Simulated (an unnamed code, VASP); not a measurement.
# Two plane-wave programs on Sn

```
Sn
1.0
     0.00000    3.04275    3.24560
     3.44845    0.00000    3.24560
     3.44845    3.04275    0.00000
Sn
2
Direct
  0.50000 0.50000 0.50000
  0.75000 0.75000 0.75000
```

Change from the starting cell: strain +0.0625 x Voigt [1, -1, 0, 0, 0, 0], atoms carried along.

Alike in both runs: task single point; functional r2SCAN; k mesh 12 × 12 × 12; occupations gaussian, width 0.15 eV; no spin polarisation.

```csv
,VASP,unnamed code
version,VASP 6.6.1,unnamed code
potentials or method,"VASP PAW PBE potentials, release 64 (Sn_d)","scalar-relativistic, plane waves, PAW"
plane-wave cutoff (eV),520,500
valence electrons in the cell,28,28
```

|  | VASP | unnamed code | unnamed code less VASP |
| --- | --- | --- | --- |
| gap on the k mesh at the Fermi level (eV) | none | none | - |
| pressure (GPa) | 1.7 | 1.7 | +0.03 |
| traceless stress, the component that is largest in VASP (GPa) | -2.39 | -2.39 | -0.004 |

VASP's potentials were made for PBE, not for r2SCAN. A gap of «none» marks a metal or a gap that the smearing closes.

Cost of the runs:

- unnamed code: 70 s of wall time on 1 thread of an Intel Xeon at 2.5 GHz (Skylake/Cascade Lake), started by `dft run input.yaml --threads 1 --pin off --max-ram 2560MiB --backend cpu --events-out ev --progress --plain --runs-dir out`.

Each run was timed once on a host shared with other jobs, which can slow it. A run may also have computed things that aren't shown. The unnamed code was a development build.
